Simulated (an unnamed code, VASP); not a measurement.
One calculation of Zr, two programs

```
Zr
1.0
     3.14358    0.00000    0.00000
    -1.57179    2.72242    0.00000
     0.00000    0.00000   18.54670
Zr
2
Cartesian
  2.3577 0.4537 8.1229
  -0.7859 2.2687 10.4238
```

Alike in both runs: functional LDA; k mesh 15 × 15 × 1; occupations fermi-dirac, width 0.1 eV; no spin polarisation.

The unnamed code relaxed the structure, and its values are those at the end. VASP's run is a single point on that final structure, the one shown.

|  | VASP | unnamed code |
| --- | --- | --- |
| version | VASP 6.6.1 | unnamed code |
| potentials or method | VASP PAW LDA potentials, release 64 (Zr_sv), cutoff 520 eV | all-electron LAPW, scalar-relativistic |

The unnamed code gave:

| Property | Result |
| --- | --- |
| rms of the force components (eV/Å) | 0.003 |

Question: Which values does VASP return?

Answer: rms of the force components (eV/Å): 0.006.

LDA's correlation is that of Perdew and Zunger in VASP and of Perdew and Wang (1992) in the unnamed code. The unnamed code ran all-electron here, and VASP with PAW potentials.

How long it took:

|  | unnamed code | VASP |
| --- | --- | --- |
| wall time | 48 s | not given |
| run on | 1 thread | 1 core |
| processor | Arm Neoverse V2 | Intel Xeon 6975P-C (Granite Rapids) |
| launch command | `dft run input.yaml --threads 1 --pin off --max-ram 3584MiB --backend cpu --events-out ev --progress --plain --runs-dir out` | `mpirun -np 1 vasp_std > vasp.out` |

Each time is that of a single run on a shared host, so it is rough. The unnamed code's time covers its whole relaxation, of 2 steps. The unnamed code was a development build.
